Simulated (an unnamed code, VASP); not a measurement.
AgBr: VASP beside the unnamed code

```
Ag Br
1.0
     0.00000    2.91491    2.88605
     2.91491    0.00000    2.88605
     2.91491    2.91491    0.00000
Ag Br
1 1
Cartesian
  2.9149 2.9149 2.8861
  0.0000 0.0000 0.0000
```

Change from the starting cell: equal xx and yy strain of +1 %, PAW files.

Alike in both runs: task electric field gradients; functional PBEsol; k mesh 7 × 7 × 7; occupations fermi-dirac, width 0.02 eV; no spin polarisation.

|  | VASP | unnamed code |
| --- | --- | --- |
| version | VASP 6.6.1 | unnamed code |
| potentials or method | VASP PAW PBE potentials, release 64 (Ag, Br) | PAW with the unnamed code's default frozen-core files, scalar-relativistic |
| plane-wave cutoff (eV) | 400 | 420 |
| valence electrons in the cell | 18 | 26 |

```tsv
	VASP	unnamed code	unnamed code less VASP
pressure (GPa)	-3.3	-3.1	+0.21
traceless stress, the component that is largest in VASP (GPa)	0.10	0.10	+0.001
size of Vzz on the site where it differs most (V/Å²)	5.3	4.2	-1.03
```

VASP's potentials were made for PBE, not for PBEsol. VASP's potentials hold 18 valence electrons a cell and the unnamed code's 26, so a difference there can come from the potentials and not from the codes.

How long it took:

|  | VASP | unnamed code |
| --- | --- | --- |
| wall time | not given | 3.4 s |
| run on | 1 core | 1 thread |
| processor | Intel Xeon 8259CL | Arm Neoverse V2 |
| launch command | `mpirun -np 1 vasp_std > vasp.out` | `dft run input.yaml --threads 1 --pin off --max-ram 3072MiB --backend cpu --events-out ev --progress --plain --runs-dir out` |

Each time is that of a single run on a host shared with other jobs, which can slow it. A run may also have computed things that aren't shown. The unnamed code was a development build. These times show the scale of the cost.
